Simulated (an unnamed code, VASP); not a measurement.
# CaHfO in VASP and in the unnamed code

```
Ca Hf O
1.0
     3.59090    0.00000    0.00000
    -1.79545    3.10981    0.00000
     0.00000    0.00000    6.37405
Ca Hf O
1 1 1
Direct
  0.00000 0.00000 0.50000
  0.66667 0.33333 0.00000
  0.33333 0.66667 0.50000
```

Change from the starting cell: species swapped into the GdAlGa type (P-6m2, No. 187).

Alike in both runs: functional PBE; k mesh 12 × 12 × 8; occupations gaussian, width 0.1 eV; no spin polarisation.

The unnamed code relaxed the structure, and its values are those at the end. VASP's run is a single point on that final structure, the one shown.

|  | VASP | unnamed code |
| --- | --- | --- |
| version | VASP 6.6.1 | unnamed code |
| potentials or method | VASP PAW PBE potentials, release 64 (Ca_sv, Hf_pv, O) | scalar-relativistic, plane waves, PAW |
| plane-wave cutoff (eV) | 520 | 420 |
| valence electrons in the cell | 26 | 42 |

```tsv
	VASP	unnamed code	unnamed code less VASP
gap on the k mesh at the Fermi level (eV)	none	none	-
pressure (GPa)	0.3	0.0	-0.26
```

A gap of «none» marks a metal or a gap that the smearing closes. The functional is the same, so the differences come from potentials, cutoffs and numerics. VASP's potentials hold 26 valence electrons a cell and the unnamed code's 42, so a difference there can come from the potentials and not from the codes.

Spin-orbit coupling is off throughout.

Run times:

- unnamed code: 125 s of wall time on 1 thread of an Arm Neoverse V2, started by `dft run input.yaml --threads 1 --pin off --max-ram 2560MiB --backend cpu --events-out ev --progress --plain --runs-dir out`.

Each run was timed once on a shared host, so it is rough. The unnamed code's time covers its whole relaxation, of 6 steps. The unnamed code was a development build. These times show the scale of the cost.
